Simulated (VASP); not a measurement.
Crystal: TcPd.

```
CELL_PARAMETERS angstrom
3.87000 0.00000 0.00000
0.00000 3.87000 0.00000
0.00000 0.00000 3.87000
ATOMIC_POSITIONS crystal
Tc 0.00000 0.00000 0.00000
Tc 0.00000 0.50000 0.50000
Pd 0.50000 0.00000 0.50000
Pd 0.50000 0.50000 0.00000
```

```yaml
Program: VASP 6.6.1
Task: relaxation of volume and atoms at fixed shape
Functional: LDA
Potentials_or_basis: VASP PAW LDA potentials, release 64 (Tc_pv, Pd)
Cutoff: 500 eV
k_mesh: 5 × 5 × 5
Occupations: fermi-dirac, width 0.1 eV
Spin: no spin polarisation
```

At the start: pressure -11.3 GPa; volume 14.49 Å³/atom.

Q: Where does the relaxation end?

A: Over 4 steps the energy falls by 22.5 meV/atom and the volume is 13.89 Å³/atom (-4.2 %); space group P4/mmm (No. 123, to 0.1 Å) before and after.

Step by step:
| step | energy change (eV) | largest force (eV/Å) | pressure (GPa) | volume (Å³) |
| --- | --- | --- | --- | --- |
| 1 | 0.0000 | 0.0000 | -11.35 | 57.96 |
| 2 | 0.5875 | 0.0000 | 41.96 | 49.77 |
| 3 | -0.0898 | 0.0000 | -0.52 | 55.63 |
| 4 | -0.0899 | 0.0000 | -0.09 | 55.54 |

Final structure:
```yaml
crystal:
  lattice:
    - [3.81540, 0.00000, 0.00000]
    - [0.00000, 3.81540, 0.00000]
    - [0.00000, 0.00000, 3.81540]
  atoms:
    - { symbol: Tc, position: [0.00000, 0.00000, 0.00000] }
    - { symbol: Tc, position: [0.00000, 0.50000, 0.50000] }
    - { symbol: Pd, position: [0.50000, 0.00000, 0.50000] }
    - { symbol: Pd, position: [0.50000, 0.50000, 0.00000] }
```

Cost: the LDA cell relaxation behind this (4 atoms in its input) took 60 s of wall time on one MPI rank of Intel Xeon 8481C. Launch command: `mpirun -np 1 vasp_std > vasp.out`. The host was shared, so the time is rough.
